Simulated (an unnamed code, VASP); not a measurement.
## One calculation of Zr2Pb3C3, two programs

```xyz
8
Lattice="2.7948 -5.2813 0.0000 2.7948 5.2813 0.0000 0.0000 0.0000 7.9496" Properties=species:S:1:pos:R:3 pbc="T T T"
Zr    0.0000    0.0000    5.5558
Zr    0.0000    0.0000    2.3938
Pb    2.7948    0.0000    0.0000
Pb    2.7948    3.4198    0.0000
Pb    2.7948   -3.4198    0.0000
C     4.1081    0.0000    3.9748
C     1.4816    0.0000    3.9748
C     2.7948    0.0000    3.9748
```

Alike in both runs: functional PBE; k mesh 4 × 4 × 2; occupations gaussian, width 0.2 eV; no spin polarisation.

The unnamed code relaxed the structure, and its values are those at the end. VASP's run is a single point on that final structure, the one shown.

|  | VASP | unnamed code |
| --- | --- | --- |
| version | VASP 6.6.1 | unnamed code |
| potentials or method | VASP PAW PBE potentials, release 64 (Zr_sv, Pb_d, C) | scalar-relativistic, plane waves, PAW |
| plane-wave cutoff (eV) | 520 | 420 |
| valence electrons in the cell | 78 | 78 |

The unnamed code gave:

```
gap on the k mesh at the Fermi level (eV) : none
pressure (GPa)                            : 0.1
rms of the force components (eV/Å)        : 0.018
```

Question: What did VASP give for the same quantities?

Answer: gap on the k mesh at the Fermi level (eV): none; pressure (GPa): 0.1; rms of the force components (eV/Å): 0.017.

A gap of «none» marks a metal or a gap that the smearing closes. With one functional, cell and mesh, what is left measures potentials, basis and numerics.

The k mesh is coarse, so the values compare programs but aren't converged. Spin-orbit coupling is off throughout.

Time and hardware:

|  | unnamed code | VASP |
| --- | --- | --- |
| wall time | 148 s | not given |
| run on | 1 thread | 1 core |
| processor | Intel Xeon Platinum 8488C (Sapphire Rapids) | Intel Xeon 6975P-C (Granite Rapids) |
| launch command | `dft run input.yaml --threads 1 --pin off --max-ram 2560MiB --backend cpu --events-out ev --progress --plain --runs-dir out` | `mpirun -np 1 vasp_std > vasp.out` |

Each time is that of a single run on a host shared with other jobs, which can slow it. The unnamed code's time covers its whole relaxation, of 16 steps. The unnamed code was a development build. These times show the scale of the cost.
